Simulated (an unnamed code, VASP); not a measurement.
# Na2CuBr2Cl2 in VASP and in the unnamed code

The input INCAR:

```
SYSTEM = Na2CuBr2Cl2
PREC     = Accurate       ! precision mode
ENCUT    = 520            ! plane-wave cutoff, eV
EDIFF    = 1E-6           ! SCF threshold, eV
ISMEAR   = -1             ! smearing method
SIGMA    = 0.05           ! smearing width, eV
LREAL    = .False.        ! projectors in reciprocal space
LASPH    = .True.         ! aspherical terms in the spheres
NELM     = 60             ! most SCF steps
ALGO     = Normal         ! electronic algorithm
ISIF     = 2              ! what is computed and relaxed
LWAVE    = .False.        ! write WAVECAR
LCHARG   = .False.        ! write CHGCAR
GGA      = PE             ! functional
NBANDS   = 36             ! bands
```

Contents of KPOINTS:

```
Automatic mesh
0
Gamma
  5 5 5
  0 0 0
```

The input POSCAR:

```
Na2CuBr2Cl2
1.0
    5.3156580000      0.0000000000      0.0000000000
    0.0000000000      5.3156580000      0.0000000000
    0.0000000000      0.0000000000      5.9918200000
Br Cu Cl Na
2 1 2 2
Direct
    0.4959310000      0.0077930000     -0.0053380000
    0.0043590000      0.5034810000     -0.0028300000
    0.4989610000      0.4999340000     -0.0022850000
    0.4903440000      0.5025720000      0.4952240000
    0.0030950000     -0.0045670000      0.5021400000
    0.4976340000      0.0041390000      0.5032340000
   -0.0012000000      0.5001270000      0.5014280000
```

Contents of input.yaml:

```yaml
crystal:
  lattice:
    - [5.315658, 0.0, 0.0]
    - [0.0, 5.315658, 0.0]
    - [0.0, 0.0, 5.99182]
  atoms:
    - { symbol: Br, position: [0.495931, 0.007793, -0.005338] }
    - { symbol: Br, position: [0.004359, 0.503481, -0.00283] }
    - { symbol: Cu, position: [0.498961, 0.499934, -0.002285] }
    - { symbol: Cl, position: [0.490344, 0.502572, 0.495224] }
    - { symbol: Cl, position: [0.003095, -0.004567, 0.50214] }
    - { symbol: Na, position: [0.497634, 0.004139, 0.503234] }
    - { symbol: Na, position: [-0.0012, 0.500127, 0.501428] }
hamiltonian:
  xc: pbe
  pseudopotentials: { kind: paw }
kpoints:
  mp_grid: { grid: [5, 5, 5] }
scf:
  occupations: { method: fermi_dirac, width: 0.05 }
output:
  forces: true
  stress: true
  eigenvalues: true
```

Change from the starting cell: atoms moved at random, drawn with an rms of 0.05 Å.

Alike in both runs: task single point; functional PBE; k mesh 5 × 5 × 5; occupations fermi-dirac, width 0.05 eV; no spin polarisation.

```csv
,VASP,unnamed code
version,VASP 6.6.1,unnamed code
potentials or method,"VASP PAW PBE potentials, release 64 (Br, Cu, Cl, Na_pv)",unnamed-code PAW
plane-wave cutoff (eV),520,420
valence electrons in the cell,53,65
```

```tsv
	VASP	unnamed code	unnamed code less VASP
gap on the k mesh at the Fermi level (eV)	none	none	-
pressure (GPa)	-0.2	-0.1	+0.05
traceless stress, the component that is largest in VASP (GPa)	0.28	0.31	+0.026
rms of the force components (eV/Å)	0.087	0.086	-0.0007
```

Atom by atom the forces differ by 0.001 eV/Å (rms over components). A gap of «none» marks a metal or a gap that the smearing closes. The functional is the same, so the differences come from potentials, cutoffs and numerics. VASP's potentials hold 53 valence electrons a cell and the unnamed code's 65, so a difference there can come from the potentials and not from the codes.

How long it took:

|  | VASP | unnamed code |
| --- | --- | --- |
| wall time | not given | 9.7 s |
| run on | 1 core | 4 threads |
| processor | Intel Xeon Platinum 8488C (Sapphire Rapids) | Arm Neoverse V2 |
| launch command | `mpirun -np 1 vasp_std > vasp.out` | `dft run input.yaml --threads 4 --pin off --max-ram 10240MiB --backend cpu --events-out ev --progress --plain --runs-dir out` |

Each time is that of a single run on a shared host, so it is rough. A time includes anything else that the run computed. The unnamed code was a development build.
